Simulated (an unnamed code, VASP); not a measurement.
## Cu in VASP and in the unnamed code

```
Cu
1.0
     1.37489   -4.25258    0.00000
     1.37489    4.25258    0.00000
     0.00000    0.00000    2.51421
Cu
2
Cartesian
  1.3749 3.1126 0.6286
  1.3749 -3.1126 1.8857
```

Change from the starting cell: normal strain along x +0.1100, normal strain along y +0.0550.

Alike in both runs: task single point; functional PBE; k mesh 18 × 18 × 18; occupations gaussian, width 0.15 eV; no spin polarisation.

|  | VASP | unnamed code |
| --- | --- | --- |
| version | VASP 6.6.1 | unnamed code |
| potentials or method | VASP PAW PBE potentials, release 64 (Cu) | scalar-relativistic, plane waves, PAW |
| plane-wave cutoff (eV) | 520 | 520 |
| valence electrons in the cell | 22 | 38 |

|  | VASP | unnamed code | unnamed code less VASP |
| --- | --- | --- | --- |
| gap on the k mesh at the Fermi level (eV) | none | none | - |
| pressure (GPa) | -11.4 | -12.0 | -0.56 |
| traceless stress, the component that is largest in VASP (GPa) | 5.54 | 5.51 | -0.030 |
| rms of the force components (eV/Å) | 0.124 | 0.125 | +0.0010 |

Atom by atom the forces differ by 0.001 eV/Å (rms over components). A gap of «none» marks a metal or a gap that the smearing closes. With one functional, cell and mesh, what is left measures potentials, basis and numerics. VASP's potentials hold 22 valence electrons a cell and the unnamed code's 38, so a difference there can come from the potentials and not from the codes.

Time and hardware:

|  | VASP | unnamed code |
| --- | --- | --- |
| wall time | not given | 24 s |
| run on | 1 core | 2 threads |
| processor | Intel Xeon 6975P-C (Granite Rapids) | Arm Neoverse V1 |
| launch command | `mpirun -np 1 vasp_std > vasp.out` | `dft run input.yaml --threads 2 --pin off --max-ram 4096MiB --backend cpu --events-out ev --progress --plain --runs-dir out` |

Each time is that of a single run on a host shared with other jobs, which can slow it. A time includes anything else that the run computed. The unnamed code was a development build. These times show the scale of the cost.
